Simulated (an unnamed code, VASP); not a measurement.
# One calculation of Sc2InSb3, two programs

Contents of INCAR:

```
PREC = Accurate
ENCUT = 600
EDIFF = 1E-7
ISMEAR = 0
SIGMA = 0.2
LREAL = False
LASPH = True
NELM = 60
ALGO = Fast
ISIF = 3
LWAVE = False
LCHARG = False
GGA = PE
IBRION = 2
NSW = 36
EDIFFG = -0.08
```

KPOINTS

```
Automatic mesh
0
Gamma
  3 3 4
```

File POSCAR:

```
Sc2InSb3
1.0
    3.3145108900     -5.7221401400      0.0000000000
    3.3145108900      5.7221401400      0.0000000000
   -0.0234061900      0.0000000000      3.8315972300
Sc In Sb
2 1 3
Direct
    0.6639999900      0.3360000100      0.0000000000
    0.3360000100      0.6639999900      0.0000000000
    0.0000000000      0.0000000000      0.0000000000
    0.5000000000      0.5000000000      0.5000000000
    0.0000000000      0.5000000000      0.5000000000
    0.5000000000      0.0000000000      0.5000000000
```

Input for the unnamed code:

```yaml
crystal:
  lattice:
    - [3.31451089, -5.72214014, 0.0]
    - [3.31451089, 5.72214014, 0.0]
    - [-0.02340619, 0.0, 3.83159723]
  atoms:
    - { symbol: Sc, position: [0.66399999, 0.33600001, 0.0] }
    - { symbol: Sc, position: [0.33600001, 0.66399999, 0.0] }
    - { symbol: In, position: [0.0, 0.0, 0.0] }
    - { symbol: Sb, position: [0.5, 0.5, 0.5] }
    - { symbol: Sb, position: [0.0, 0.5, 0.5] }
    - { symbol: Sb, position: [0.5, 0.0, 0.5] }
basis:
  ecutwfc: 420
kpoints:
  mp_grid: { grid: [3, 3, 4] }
hamiltonian:
  xc: pbe
scf:
  occupations: { method: gaussian, width: 0.2 }
  lower_state_search: "off"
output:
  forces: true
  stress: true
  eigenvalues: true
relax:
  adjacent_minimum: "off"
  f_tol: 0.08
  max_steps: 16
  cell: { stress_tol: 0.8 }
```

Change from the starting cell: species swapped into the ErB2Rh3 type (C2/m, No. 12).

Alike in both runs: task relaxation of cell and atoms; functional PBE; k mesh 3 × 3 × 4; occupations gaussian, width 0.2 eV; no spin polarisation.

|  | VASP | unnamed code |
| --- | --- | --- |
| version | VASP 6.6.1 | unnamed code |
| potentials or method | VASP PAW PBE potentials, release 64 (Sc_sv, In_d, Sb), cutoff 600 eV | scalar-relativistic, plane waves, PAW |
| valence electrons in the cell | 50 | 80 |

```csv
,VASP,unnamed code,unnamed code less VASP
"gap on the k mesh at the Fermi level, each at its own relaxed structure (eV)",none,none,-
relaxed volume (Å³/atom),28.27,28.29,+0.022
relaxed length of the cell vector where the two differ most in proportion (Å),4.365,4.305,-0.0600
```

A gap of «none» marks a metal or a gap that the smearing closes. VASP's potentials hold 50 valence electrons a cell and the unnamed code's 80, so a difference there can come from the potentials and not from the codes.

The k mesh is coarse, so the values compare programs but aren't converged. Spin-orbit coupling is off throughout. Noted on VASP's run: the volume moved by over 15 %.

How long it took:

|  | unnamed code | VASP |
| --- | --- | --- |
| wall time | 40 s | not given |
| run on | 1 thread | 1 core |
| processor | Arm Neoverse V2 | virtual AMD Turin |
| launch command | `dft run input.yaml --threads 1 --pin off --max-ram 2560MiB --backend cpu --events-out ev --progress --plain --runs-dir out` | `mpirun -np 1 vasp_std > vasp.out` |

Each time is that of a single run on a shared host, so it is rough. The unnamed code's time covers its whole relaxation, of 5 steps. The unnamed code was a development build.
